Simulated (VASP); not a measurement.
A run of VASP 6.6.1 is set up as follows.

The input INCAR:

```
ALGO     = Normal         # electronic algorithm
EDIFF    = 1E-6           # SCF threshold, eV
ENCUT    = 500            # plane-wave cutoff, eV
GGA      = PE             # functional
GGA_COMPAT= False        
ISIF     = 2              # what is computed and relaxed
ISMEAR   = -1             # smearing method
LASPH    = True           # aspherical terms in the spheres
LCHARG   = True           # write CHGCAR
LELF     = True           # ELF
LREAL    = False          # projectors in reciprocal space
LVHAR    = True         
LWAVE    = False          # write WAVECAR
NBANDS   = 16             # bands
NELM     = 120            # most SCF steps
PREC     = Accurate       # precision mode
SIGMA    = 0.05           # smearing width, eV
```

KPOINTS

```
k-points
0
Gamma
  13 13 13
```

POSCAR

```
ZrS
1.0
    0.0000000000      2.1174094804      2.1174094804
    2.1174094804      0.0000000000      2.1174094804
    2.1174094804      2.1174094804      0.0000000000
Zr S
1 1
Direct
    0.0000000000      0.0000000000      0.0000000000
    0.2500000000      0.2500000000      0.2500000000
```

Potentials or basis: VASP PAW PBE potentials, release 64 (Zr_sv, S).

The run is started by

```bash
$ cat potpaw_PBE.64/Zr_sv/POTCAR potpaw_PBE.64/S/POTCAR > POTCAR
$ mpirun -np 1 vasp_std > vasp.out
```

Problem. Predict the pressure.

Solution. 452.1 GPa.

Problem. Predict the band gap on the k mesh.

Solution. Zero (bands 9 and 10 overlap by 2.93 eV).

Caveat: the cell stands under pressure.

Time and hardware: the PBE single point behind this (2 atoms in its input) took 17 s of wall time on one MPI rank of Intel Xeon 8481C. The host was shared with other jobs.
